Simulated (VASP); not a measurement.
A run of VASP 6.6.1 is set up as follows.

File INCAR:

```
SYSTEM = Mg33O32
ALGO     = Normal         ! electronic algorithm
EDIFF    = 1E-6           ! SCF threshold, eV
ENCUT    = 520            ! plane-wave cutoff, eV
GGA      = PS             ! functional
ISIF     = 2              ! what is computed and relaxed
ISMEAR   = -1             ! smearing method
LASPH    = .TRUE.         ! aspherical terms in the spheres
LCHARG   = .FALSE.        ! write CHGCAR
LREAL    = Auto         
LWAVE    = .FALSE.        ! write WAVECAR
NBANDS   = 167            ! bands
NELECT   = 256.0        
NELM     = 60             ! most SCF steps
PREC     = Accurate       ! precision mode
SIGMA    = 0.05           ! smearing width, eV
```

KPOINTS

```
k-points
0
G
  1 1 1
  0 0 0
```

File POSCAR:

```
Mg33O32
1.0
    8.4288080000      0.0000000000      0.0000000000
    0.0000000000      8.4288080000      0.0000000000
    0.0000000000      0.0000000000      8.4288080000
O Mg
32 33
Direct
    0.2507260000      0.0002570000      0.0005560000
    0.2485440000      0.9942310000      0.5012060000
    0.2485370000      0.5009100000      0.9945230000
    0.2487550000      0.5007610000      0.5010510000
    0.7496620000      0.9998240000      0.0001210000
    0.7492380000      0.0002820000      0.4991040000
    0.7492380000      0.4987960000      0.0005670000
    0.7553060000      0.5009580000      0.5012750000
    0.0007090000      0.2502660000      0.0005500000
    0.9947060000      0.2480790000      0.5012120000
    0.0002760000      0.7492060000      0.0001250000
    0.0007240000      0.7487910000      0.4991030000
    0.5013640000      0.2480810000      0.9945380000
    0.5011580000      0.2483300000      0.5010370000
    0.4992590000      0.7487880000      0.0005680000
    0.5014300000      0.7548360000      0.5012750000
    0.0007110000      0.0002540000      0.2505670000
    0.0002750000      0.9998160000      0.7495170000
    0.9946690000      0.5009100000      0.2483780000
    0.0007260000      0.4987990000      0.7490890000
    0.5013620000      0.9942250000      0.2483890000
    0.4992530000      0.0002780000      0.7490820000
    0.5012340000      0.5007640000      0.2486200000
    0.5014240000      0.5009620000      0.7551460000
    0.2487970000      0.2483520000      0.2486530000
    0.2485780000      0.2481170000      0.7550590000
    0.2485700000      0.7547710000      0.2484110000
    0.2507430000      0.7487980000      0.7490990000
    0.7552210000      0.2481080000      0.2484280000
    0.7492490000      0.2502850000      0.7490850000
    0.7492510000      0.7488030000      0.2505910000
    0.7496680000      0.7492140000      0.7495130000
    0.9997130000      0.9992620000      0.9995600000
    0.9943190000      0.9938600000      0.5003610000
    0.9942950000      0.5000520000      0.9941450000
    0.9983640000      0.5004480000      0.5007500000
    0.5005150000      0.9938500000      0.9941540000
    0.5008970000      0.9979000000      0.5007530000
    0.5009050000      0.5004510000      0.9982100000
    0.5306890000      0.5302060000      0.5305310000
    0.2490390000      0.2485810000      0.9981630000
    0.2194530000      0.2189630000      0.5302580000
    0.2494340000      0.7551720000      0.9941680000
    0.2490570000      0.7511660000      0.5007620000
    0.7556200000      0.2489750000      0.9941870000
    0.7516300000      0.2485980000      0.5007480000
    0.7502320000      0.7497730000      0.9996020000
    0.7556970000      0.7552480000      0.5003810000
    0.2490380000      0.9978620000      0.2488790000
    0.2494310000      0.9938910000      0.7554600000
    0.2193720000      0.5299980000      0.2192290000
    0.2490570000      0.5004520000      0.7514600000
    0.7556200000      0.9938800000      0.2492760000
    0.7502270000      0.9992990000      0.7500770000
    0.7516080000      0.5004580000      0.2489090000
    0.7556970000      0.5000810000      0.7555370000
    0.9983270000      0.2485870000      0.2488850000
    0.9943390000      0.2489720000      0.7554540000
    0.9943290000      0.7551680000      0.2492780000
    0.9997540000      0.7497780000      0.7500770000
    0.5304300000      0.2189440000      0.2192720000
    0.5009150000      0.2486080000      0.7514730000
    0.5009100000      0.7511550000      0.2489100000
    0.5005370000      0.7552380000      0.7555360000
    0.3750860000      0.3747000000      0.3749150000
```

Potentials or basis: VASP PAW PBE potentials, release 64 (O, Mg).

Command:

```sh
$ cat potpaw_PBE.64/O/POTCAR potpaw_PBE.64/Mg/POTCAR > POTCAR
$ mpirun -np 1 vasp_gam > vasp.out
```

Task: Predict the largest force.

Result: 0.055 eV/Å.

Forces in eV/Å, atoms in the order of the input:
```
O    0.007  0.009  0.009
O    0.011  0.003 -0.007
O    0.011 -0.007  0.004
O   -0.014  0.012  0.012
O   -0.002  0.004  0.003
O   -0.010  0.010 -0.010
O   -0.009 -0.009  0.011
O   -0.001 -0.009 -0.010
O    0.012  0.004  0.010
O    0.004  0.010 -0.007
O    0.005 -0.008  0.005
O    0.010 -0.011 -0.009
O   -0.007  0.011  0.005
O    0.013 -0.012  0.011
O   -0.007 -0.011  0.011
O   -0.010 -0.001 -0.009
O    0.012  0.010  0.004
O    0.006  0.003 -0.006
O    0.004 -0.008  0.010
O    0.010 -0.009 -0.010
O   -0.008  0.003  0.011
O   -0.009  0.010 -0.010
O    0.012  0.012 -0.015
O   -0.011 -0.009  0.000
O   -0.001  0.002  0.000
O    0.007  0.007 -0.005
O    0.007 -0.006  0.006
O    0.005 -0.011 -0.010
O   -0.006  0.007  0.007
O   -0.010  0.005 -0.010
O   -0.008 -0.011  0.005
O   -0.005 -0.007 -0.005
Mg   0.000  0.000  0.000
Mg  -0.002 -0.001  0.001
Mg  -0.002  0.001 -0.002
Mg  -0.021  0.007  0.007
Mg   0.001 -0.001 -0.002
Mg   0.006 -0.019  0.006
Mg   0.006  0.007 -0.020
Mg   0.025  0.026  0.026
Mg  -0.005 -0.005 -0.019
Mg  -0.031 -0.029  0.035
Mg   0.000  0.003 -0.003
Mg  -0.005  0.020  0.006
Mg   0.002  0.000 -0.004
Mg   0.017 -0.004  0.006
Mg   0.000  0.001 -0.001
Mg   0.000  0.000  0.000
Mg  -0.005 -0.018 -0.004
Mg   0.000 -0.002  0.003
Mg  -0.030  0.035 -0.029
Mg  -0.005  0.006  0.019
Mg   0.003 -0.002  0.000
Mg   0.001 -0.001  0.000
Mg   0.019  0.006 -0.005
Mg   0.000  0.000  0.001
Mg  -0.020 -0.005 -0.004
Mg  -0.002  0.000  0.003
Mg  -0.003  0.004  0.000
Mg  -0.002  0.001  0.001
Mg   0.033 -0.028 -0.029
Mg   0.004 -0.005  0.018
Mg   0.006  0.020 -0.005
Mg  -0.001  0.001  0.001
Mg  -0.008 -0.011 -0.008
```

Caveat: the k points lie up to 0.75 Å⁻¹ apart; the cell carries a net charge on a neutralising background, which shifts energy and pressure; the PAW data sets were made with another functional, which shifts forces and pressure a little.

Run time: the PBEsol single point behind this (65 atoms in its input) needed 4.4 min of wall time on one MPI rank of Intel Xeon 8259CL. The host was shared, so the time is rough.
